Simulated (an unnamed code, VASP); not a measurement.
SnO2 in VASP and in the unnamed code

File INCAR:

```
SYSTEM = SnO2
PREC = Accurate
ENCUT = 520
EDIFF = 1E-7
ISMEAR = 0
SIGMA = 0.05
LREAL = .False.
LASPH = .True.
NELM = 80
ALGO = Normal
ISIF = 2
LWAVE = .False.
LCHARG = .False.
GGA = CA
NBANDS = 64
```

The input KPOINTS:

```
Automatic mesh
0
Gamma
  6 6 6
  0 0 0
```

Contents of POSCAR:

```
SnO2
1.0
    3.3362814726      1.9262030063      3.5460223678
   -3.3362814726      1.9262030063      3.5460223678
    0.0000000000     -3.8524060126      3.5460223678
Sn O
4 8
Direct
    0.8645353782      0.8645353782      0.8645353782
    0.3648691645      0.3648691645      0.8648751974
    0.3648691645      0.8648751974      0.3648691645
    0.8648751974      0.3648691645      0.3648691645
    0.1199116729      0.6196051221      0.6196051221
    0.6196051221      0.1199116729      0.6196051221
    0.6196051221      0.6196051221      0.1199116729
    0.6099370359      0.6099370359      0.6099370359
    0.1198492242      0.1198492242      0.1198492242
    0.1096932183      0.1096932183      0.6100024814
    0.1096932183      0.6100024814      0.1096932183
    0.6100024814      0.1096932183      0.1096932183
```

Input for the unnamed code:

```yaml
crystal:
  lattice:
    - [3.3362814726, 1.9262030063, 3.5460223678]
    - [-3.3362814726, 1.9262030063, 3.5460223678]
    - [0.0, -3.8524060126, 3.5460223678]
  atoms:
    - { symbol: Sn, position: [0.8645353782, 0.8645353782, 0.8645353782] }
    - { symbol: Sn, position: [0.3648691645, 0.3648691645, 0.8648751974] }
    - { symbol: Sn, position: [0.3648691645, 0.8648751974, 0.3648691645] }
    - { symbol: Sn, position: [0.8648751974, 0.3648691645, 0.3648691645] }
    - { symbol: O, position: [0.1199116729, 0.6196051221, 0.6196051221] }
    - { symbol: O, position: [0.6196051221, 0.1199116729, 0.6196051221] }
    - { symbol: O, position: [0.6196051221, 0.6196051221, 0.1199116729] }
    - { symbol: O, position: [0.6099370359, 0.6099370359, 0.6099370359] }
    - { symbol: O, position: [0.1198492242, 0.1198492242, 0.1198492242] }
    - { symbol: O, position: [0.1096932183, 0.1096932183, 0.6100024814] }
    - { symbol: O, position: [0.1096932183, 0.6100024814, 0.1096932183] }
    - { symbol: O, position: [0.6100024814, 0.1096932183, 0.1096932183] }
basis:
  ecutwfc: 520.0
kpoints:
  mp_grid: { grid: [6, 6, 6] }
hamiltonian:
  xc: lda
  pseudopotentials: { kind: paw, paw: { folder: soft_1 } }
scf:
  occupations: { method: gaussian, width: 0.05 }
output:
  forces: true
  stress: true
  eigenvalues: true
```

Alike in both runs: task single point; functional LDA; k mesh 6 × 6 × 6; occupations gaussian, width 0.05 eV; no spin polarisation.

|  | VASP | unnamed code |
| --- | --- | --- |
| version | VASP 6.6.1 | unnamed code |
| potentials or method | VASP PAW LDA potentials, release 64 (Sn_d, O) | scalar-relativistic, plane waves, PAW |
| plane-wave cutoff (eV) | 520 | 520 |
| valence electrons in the cell | 104 | 104 |

VASP gave:

| Item | Value |
| --- | --- |
| gap on the k mesh at the Fermi level (eV) | 0.95 |
| least direct gap on the mesh (eV) | 0.95 |
| pressure (GPa) | 0.9 |
| traceless stress, the component that is largest in VASP (GPa) | 2.44 |
| rms of the force components (eV/Å) | 0.325 |

Question: Which values does the unnamed code return?

Answer: gap on the k mesh at the Fermi level (eV): 0.93; least direct gap on the mesh (eV): 0.93; pressure (GPa): -0.4; traceless stress, the component that is largest in VASP (GPa): 3.37; rms of the force components (eV/Å): 0.291.

The unnamed code warns that its potentials were made for another functional, while VASP's fit it. LDA's correlation is that of Perdew and Zunger in VASP and of Perdew and Wang (1992) in the unnamed code. Atom by atom the forces differ by 0.034 eV/Å (rms over components).

Cost of the runs:

- unnamed code: 36 s of wall time on 2 threads of an Arm Neoverse N1, started by `dft run input.yaml --threads 2 --pin off --max-ram 4096MiB --backend cpu --events-out ev --progress --plain --runs-dir out`.

Each run was timed once on a host shared with other jobs, which can slow it. A run may also have computed things that aren't shown. The unnamed code was a development build. These times show the scale of the cost.
